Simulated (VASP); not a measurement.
A run of VASP 6.6.1:

The input INCAR:

```
SYSTEM = H5C16
PREC = Accurate ; ENCUT = 520
EDIFF = 1E-6 ; ISMEAR = -1
SIGMA = 0.05 ; LREAL = .FALSE.
LASPH = .TRUE. ; NELM = 200
ALGO = Normal ; ISIF = 2
LWAVE = .FALSE. ; LCHARG = .FALSE.
ISPIN = 2 ; MAGMOM = 0 0 0 0 0 0 0 0 0 0.06 0.09 0.06 0.06 0 0 0 0 0 0.33 0.33 0.33
LORBIT = 11 ; GGA = PE
NBANDS = 54 ; GGA_COMPAT = .FALSE.
NELMDL = -8
```

KPOINTS

```
Automatic mesh
0
G
  3 3 1
  0 0 0
```

The input POSCAR:

```
H5C16
1.0
    5.0487420000      0.0000000000      0.0000000000
    2.5243710000      4.3723390000      0.0000000000
    0.0000000000      0.0000000000     16.6764260000
H C
5 16
Direct
    0.1666667848      0.1666666285      0.0599648870
    0.6666667848      0.1666666285      0.0599648870
    0.1666666285      0.6666667429      0.0599648870
    0.6666666285      0.6666667429      0.0599648870
    0.2333527884      0.7332713680      0.3445946991
    0.1666667848      0.1666666285      0.1259263226
    0.6666667848      0.1666666285      0.1259263226
    0.1666666285      0.6666667429      0.1259263226
    0.6666666285      0.6666667429      0.1259263226
   -0.1666666285      0.3333332571      0.1568253294
    0.3333333715      0.3333332571      0.1568253294
   -0.1666667848      0.8333333715      0.1568253294
    0.3333332152      0.8333333715      0.1568253294
   -0.1698684606      0.3301582974      0.2619969651
    0.3299131071      0.3344214618      0.2539308483
   -0.1656077765      0.8299532584      0.2539322874
    0.3352627989      0.8353263551      0.2478081934
    0.0116944842     -0.0147705839      0.2809261409
    0.4998960319     -0.0000697567      0.2741736149
   -0.0028497843      0.4971986390      0.2759731612
    0.4851842968      0.5117530914      0.2809101303
```

Potentials or basis: VASP PAW PBE potentials, release 64 (H, C).

The run is started by

```sh
$ cat potpaw_PBE.64/H/POTCAR potpaw_PBE.64/C/POTCAR > POTCAR
$ mpirun -np 1 vasp_std > vasp.out
```

Hardware: 1 thread of Oxide Virtual Turin-like Processor, with other jobs on the host.

Q: How long does it take, and how much memory?

A: Run time: 21 min on 1 thread of Oxide Virtual Turin-like Processor, on a shared host, peak memory 0.64 GiB. Counts: scf iterations 34, k points 5.
